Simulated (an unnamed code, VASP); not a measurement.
# One calculation of Ba2SeO, two programs

POSCAR

```
Ba2SeO
1.0
    2.1352816666      1.2328054450      7.1032797556
   -2.1352816666      1.2328054450      7.1032797556
    0.0000000000     -2.4656108900      7.1032797556
O Se Ba
1 1 2
Direct
    1.0000000000      0.0000000000      0.0000000000
    0.5000000000      0.5000000000      0.5000000000
    0.2637296068      0.2637296068      0.2637296068
    0.7362703932      0.7362703932      0.7362703932
```

File INCAR.step1:

```
SYSTEM = Ba2SeO
  ALGO = Normal
  EDIFF = 1E-4
  ENCUT = 520
  GGA = PE
  ISMEAR = 0
  LASPH = .True.
  LCHARG = .False.
  LREAL = .False.
  LWAVE = .True.
  NBANDS = 24
  NELM = 100
  PREC = Accurate
  SIGMA = 0.01
```

Contents of INCAR.step2:

```
SYSTEM = Ba2SeO
  ALGO = Normal
  EDIFF = 1E-7
  ENCUT = 520
  ISIF = 2
  ISMEAR = 0
  ISTART = 1
  LASPH = .True.
  LCHARG = .True.
  LELF = .True.
  LMIXTAU = .True.
  LREAL = .False.
  LVHAR = .True.
  LWAVE = .False.
  METAGGA = R2SCAN
  NBANDS = 24
  NELM = 100
  PREC = Accurate
  SIGMA = 0.01
```

Contents of KPOINTS:

```
k-points
0
Gamma
  6 6 6
  0 0 0
```

Input for the unnamed code:

```yaml
crystal:
  lattice:
    - [2.1352816666, 1.232805445, 7.1032797556]
    - [-2.1352816666, 1.232805445, 7.1032797556]
    - [0.0, -2.46561089, 7.1032797556]
  atoms:
    - { symbol: O, position: [1.0, 0.0, 0.0] }
    - { symbol: Se, position: [0.5, 0.5, 0.5] }
    - { symbol: Ba, position: [0.2637296068, 0.2637296068, 0.2637296068] }
    - { symbol: Ba, position: [0.7362703932, 0.7362703932, 0.7362703932] }
kpoints:
  mp_grid: { grid: [6, 6, 6] }
hamiltonian:
  xc: r2scan
scf:
  occupations: { method: fixed }
  n_extra_bands: 5
output:
  forces: true
  stress: true
  eigenvalues: true
```

Alike in both runs: task single point; functional r2SCAN; k mesh 6 × 6 × 6; no spin polarisation.

```csv
,VASP,unnamed code
version,VASP 6.6.1,unnamed code
potentials or method,"VASP PAW PBE potentials, release 64 (O, Se, Ba_sv)","plane waves, PAW"
plane-wave cutoff (eV),520,500
occupations,"gaussian, width 0.01 eV",fixed
valence electrons in the cell,32,42
```

The unnamed code gave:

- gap on the k mesh at the Fermi level (eV): 2.10
- pressure (GPa): 0.0
- rms of the force components (eV/Å): 0.000

Task: Estimate VASP's values.

Result: gap on the k mesh at the Fermi level (eV): 2.00; pressure (GPa): 0.9; rms of the force components (eV/Å): 0.013.

VASP's potentials were made for PBE, not for r2SCAN. Atom by atom the forces differ by 0.013 eV/Å (rms over components). VASP's potentials hold 32 valence electrons a cell and the unnamed code's 42, so a difference there can come from the potentials and not from the codes.

Spin-orbit coupling is off throughout.

Run times:

|  | unnamed code | VASP |
| --- | --- | --- |
| wall time | 9.4 s | not given |
| run on | 2 threads | 1 core |
| processor | Arm Neoverse V1 | Intel Xeon Platinum 8259CL (Skylake/Cascade Lake) |
| launch command | `dft run input.yaml --threads 2 --pin off --max-ram 2764MiB --backend cpu --events-out ev --progress --plain --runs-dir out` | `mpirun -np 1 vasp_std > vasp.out` |

Each run was timed once on a shared host, so it is rough. A run may also have computed things that aren't shown. The unnamed code was a development build. These times show the scale of the cost.
